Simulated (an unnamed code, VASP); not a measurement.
**One calculation of Mg2Si3N, two programs**

```
Mg Si N
1.0
     5.41018    0.00000    0.00000
    -2.70509    4.68535    0.00000
     0.00000    0.00000    3.27758
Mg Si N
2 3 1
Direct
  0.33333 0.66667 0.00000
  0.66667 0.33333 0.00000
  0.50000 0.00000 0.50000
  0.50000 0.50000 0.50000
  0.00000 0.50000 0.50000
  0.00000 0.00000 0.00000
```

Change from the starting cell: species swapped into the YbCo3B2 type (P6/mmm, No. 191).

Alike in both runs: task relaxation of cell and atoms; functional PBE; k mesh 6 × 6 × 6; occupations gaussian, width 0.1 eV; collinear spin.

```csv
,VASP,unnamed code
version,VASP 6.6.1,unnamed code
potentials or method,"VASP PAW PBE potentials, release 64 (Mg, Si, N), cutoff 600 eV","scalar-relativistic, plane waves, PAW"
valence electrons in the cell,21,37
```

|  | VASP | unnamed code | unnamed code less VASP |
| --- | --- | --- | --- |
| gap on the k mesh at the Fermi level, each at its own relaxed structure (eV) | none | none | - |
| net moment per atom (μB) | 0.00 | 0.12 | +0.122 |
| size of the moment on the site where the two differ most (μB) | 0.00 | 0.75 | +0.751 |
| relaxed volume (Å³/atom) | 16.68 | 17.31 | +0.631 |
| relaxed cell length with the largest relative difference (Å) | 5.152 | 5.318 | +0.1659 |

The net moments are unlike, so the other rows may belong to different states. Site moments also hang on the region over which each program counts them. A gap of «none» marks a metal or a gap that the smearing closes. VASP's potentials hold 21 valence electrons a cell and the unnamed code's 37, so a difference there can come from the potentials and not from the codes. The unnamed code's warnings: cell relax basis refresh.

Noted on VASP's run: the volume moved by over 15 %.

Time and hardware:

|  | VASP | unnamed code |
| --- | --- | --- |
| wall time | not given | 5.4 min |
| run on | 1 core | 1 thread |
| processor | Intel Xeon 6975P-C | AMD EPYC (Zen 3) |
| launch command | `mpirun -np 1 vasp_std > vasp.out` | `dft run input.yaml --threads 1 --pin off --max-ram 2560MiB --backend cpu --events-out ev --progress --plain --runs-dir out` |

Each run was timed once on a shared host, so it is rough. The unnamed code's time covers its whole relaxation, of 20 steps. The unnamed code was a development build. These times show the scale of the cost.
